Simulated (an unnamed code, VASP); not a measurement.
## CoW3: VASP beside the unnamed code

The input INCAR:

```
SYSTEM = CoW3
  PREC = Accurate
  ENCUT = 520
  EDIFF = 1E-6
  ISMEAR = 0
  SIGMA = 0.15
  LREAL = .False.
  LASPH = .True.
  NELM = 100
  ALGO = Fast
  ISIF = 2
  LWAVE = .False.
  LCHARG = .False.
  GGA = PE
  NBANDS = 34
```

KPOINTS

```
regular mesh
0
Gamma
  12 12 12
  0 0 0
```

Contents of POSCAR:

```
CoW3
1.0
    3.7145590667      0.0578075900     -0.1985612102
    0.0578075900      3.8376598083      0.0249187632
   -0.1985612102      0.0249187632      3.8460865483
Co W
1 3
Direct
    0.0155314535      0.0002834707      0.0044573368
   -0.0187204177      0.5010102567      0.4953998296
    0.4908203425     -0.0127984239      0.5218868103
    0.5123686218      0.5115046965     -0.0217439768
```

Input for the unnamed code:

```yaml
crystal:
  lattice:
    - [3.7145590667, 0.05780759, -0.1985612102]
    - [0.05780759, 3.8376598083, 0.0249187632]
    - [-0.1985612102, 0.0249187632, 3.8460865483]
  atoms:
    - { symbol: Co, position: [0.0155314535, 0.0002834707, 0.0044573368] }
    - { symbol: W, position: [-0.0187204177, 0.5010102567, 0.4953998296] }
    - { symbol: W, position: [0.4908203425, -0.0127984239, 0.5218868103] }
    - { symbol: W, position: [0.5123686218, 0.5115046965, -0.0217439768] }
basis:
  ecutwfc: 420
kpoints:
  mp_grid: { grid: [12, 12, 12] }
hamiltonian:
  xc: pbe
scf:
  occupations: { method: gaussian, width: 0.15 }
output:
  forces: true
  stress: true
  eigenvalues: true
```

Change from the starting cell: all atoms moved at random (sigma 0.06 Å a component), cell strained at random (sigma 0.05).

Alike in both runs: task single point; functional PBE; k mesh 12 × 12 × 12; occupations gaussian, width 0.15 eV; no spin polarisation.

```csv
,VASP,unnamed code
version,VASP 6.6.1,unnamed code
potentials or method,"VASP PAW PBE potentials, release 64 (Co, W_sv)","scalar-relativistic, plane waves, PAW"
plane-wave cutoff (eV),520,420
valence electrons in the cell,51,59
```

|  | VASP | unnamed code | unnamed code less VASP |
| --- | --- | --- | --- |
| gap on the k mesh at the Fermi level (eV) | none | none | - |
| pressure (GPa) | 33.5 | 32.7 | -0.77 |
| traceless stress, the component that is largest in VASP (GPa) | 15.98 | 15.85 | -0.127 |
| rms of the force components (eV/Å) | 1.218 | 1.202 | -0.0156 |

Atom by atom the forces differ by 0.017 eV/Å (rms over components). A gap of «none» marks a metal or a gap that the smearing closes. Both programs put the cell under a high pressure, so it lies far from rest at this level. The functional is the same, so the differences come from potentials, cutoffs and numerics. VASP's potentials hold 51 valence electrons a cell and the unnamed code's 59, so a difference there can come from the potentials and not from the codes.

Spin-orbit coupling is off throughout.

Time and hardware:

- unnamed code: 124 s of wall time on 2 threads of an Intel Xeon at 2.5 GHz (Skylake/Cascade Lake), started by `dft run input.yaml --threads 2 --pin off --max-ram 5120MiB --backend cpu --events-out ev --progress --plain --runs-dir out`.

Each run was timed once on a host shared with other jobs, which can slow it. A time includes anything else that the run computed. The unnamed code was a development build. These times show the scale of the cost.
